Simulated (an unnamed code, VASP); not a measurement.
## Two plane-wave programs on AlAs

```
Al As
1.0
     0.00000    2.81444    2.81444
     2.81444    0.00000    2.81444
     2.81444    2.81444    0.00000
Al As
1 1
Direct
  0.00000 0.00000 0.00000
  0.25000 0.25000 0.25000
```

Alike in both runs: functional LDA; k mesh 8 × 8 × 8; occupations gaussian, width 0.02 eV; no spin polarisation.

The unnamed code relaxed the structure, and its values are those at the end. VASP's run is a single point on that final structure, the one shown.

|  | VASP | unnamed code |
| --- | --- | --- |
| version | VASP 6.6.1 | unnamed code |
| potentials or method | VASP PAW LDA potentials, release 64 (Al, As), cutoff 500 eV | scalar-relativistic, plane waves, PAW |
| valence electrons in the cell | 8 | 18 |

VASP gave:

| Property | Result |
| --- | --- |
| gap on the k mesh at the Fermi level (eV) | 1.31 |
| least direct gap on the mesh (eV) | 2.02 |
| pressure (GPa) | 0.4 |

What did the unnamed code give for the same quantities?

gap on the k mesh at the Fermi level (eV): 1.32; least direct gap on the mesh (eV): 1.98; pressure (GPa): 0.0.

LDA's correlation is that of Perdew and Zunger in VASP and of Perdew and Wang (1992) in the unnamed code. VASP's potentials hold 8 valence electrons a cell and the unnamed code's 18, so a difference there can come from the potentials and not from the codes.

How long it took:

|  | unnamed code | VASP |
| --- | --- | --- |
| wall time | 7.8 s | not given |
| run on | 2 threads | 1 core |
| processor | Intel Xeon at 2.3 GHz | Intel Xeon Platinum 8559C (Emerald Rapids) |
| launch command | `dft run input.yaml --threads 2 --pin off --max-ram 6144MiB --backend cpu --events-out ev --progress --plain --runs-dir out` | `mpirun -np 1 vasp_std > vasp.out` |

Each time is that of a single run on a shared host, so it is rough. The unnamed code's time covers its whole relaxation, of 4 steps. The unnamed code was a development build.
